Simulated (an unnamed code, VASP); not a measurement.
# Two plane-wave programs on P

Contents of INCAR:

```
SYSTEM = P
PREC     = Accurate       ! precision mode
ENCUT    = 520            ! plane-wave cutoff, eV
EDIFF    = 1E-6           ! SCF threshold, eV
ISMEAR   = 0              ! smearing method
SIGMA    = 0.05           ! smearing width, eV
LREAL    = .False.        ! projectors in reciprocal space
LASPH    = .True.         ! aspherical terms in the spheres
NELM     = 60             ! most SCF steps
ALGO     = Normal         ! electronic algorithm
ISIF     = 2              ! what is computed and relaxed
LWAVE    = .False.        ! write WAVECAR
LCHARG   = .False.        ! write CHGCAR
LDIPOL   = .True.       
IDIPOL   = 3            
DIPOL    = 0.5 0.5 0.373
GGA      = PE             ! functional
IVDW     = 12             ! dispersion correction
NBANDS   = 30             ! bands
```

Contents of KPOINTS:

```
Automatic mesh
0
Gamma
  8 6 1
  0 0 0
```

Contents of POSCAR:

```
P
1.0
    3.2961869271      0.0000000000      0.0000000000
    0.0000000000      4.4391555608      0.0000000000
    0.0000000000      0.0000000000     21.7461973993
P
8
Direct
    0.5000000000      0.9174951521      0.2069327302
    0.0000000000      0.5825048479      0.2069327302
    0.5000000000      0.0825048479      0.3045635326
    0.0000000000      0.4174951521      0.3045635326
    0.6250000000      0.2075048479      0.4406792840
    0.1250000000     -0.1274854563      0.4406792840
    0.6250000000     -0.6274854563      0.5383100863
    0.1250000000     -0.2924951521      0.5383100863
```

Input for the unnamed code:

```yaml
crystal:
  lattice:
    - [3.2961869271, 0.0, 0.0]
    - [0.0, 4.4391555608, 0.0]
    - [0.0, 0.0, 21.7461973993]
  atoms:
    - { symbol: P, position: [0.5, 0.9174951521, 0.2069327302] }
    - { symbol: P, position: [0.0, 0.5825048479, 0.2069327302] }
    - { symbol: P, position: [0.5, 0.0825048479, 0.3045635326] }
    - { symbol: P, position: [0.0, 0.4174951521, 0.3045635326] }
    - { symbol: P, position: [0.625, 0.2075048479, 0.440679284] }
    - { symbol: P, position: [0.125, -0.1274854563, 0.440679284] }
    - { symbol: P, position: [0.625, -0.6274854563, 0.5383100863] }
    - { symbol: P, position: [0.125, -0.2924951521, 0.5383100863] }
basis:
  ecutwfc: 420
kpoints:
  mp_grid: { grid: [8, 6, 1] }
hamiltonian:
  xc: pbe
  dispersion: d3bj
scf:
  occupations: { method: gaussian, width: 0.05 }
output:
  forces: true
  eigenvalues: true
  write_density: true
  write_potential: true
  elf: true
  volumetric_format: npy
efield:
  axis: 3
  dipole_correction: true
  ramp_width: 0.04
```

Alike in both runs: task single point; functional PBE; dispersion D3(BJ); k mesh 8 × 6 × 1; occupations gaussian, width 0.05 eV; no spin polarisation.

```csv
,VASP,unnamed code
version,VASP 6.6.1,unnamed code
potentials or method,"VASP PAW PBE potentials, release 64 (P)","scalar-relativistic, plane waves, PAW"
plane-wave cutoff (eV),520,420
valence electrons in the cell,40,40
```

|  | VASP | unnamed code | unnamed code less VASP |
| --- | --- | --- | --- |
| gap on the k mesh at the Fermi level (eV) | 0.84 | 0.82 | -0.013 |
| least direct gap on the mesh (eV) | 0.90 | 0.89 | -0.009 |
| rms of the force components (eV/Å) | 0.065 | 0.075 | +0.0103 |

Atom by atom the forces differ by 0.032 eV/Å (rms over components).

Cost of the runs:

- unnamed code: 28 s of wall time on 1 thread of an Arm Neoverse V1, started by `dft run input.yaml --threads 1 --pin off --max-ram 3072MiB --backend cpu --events-out ev --progress --plain --runs-dir out`.

Each run was timed once on a shared host, so it is rough. A time includes anything else that the run computed. The unnamed code was a development build. These times show the scale of the cost.
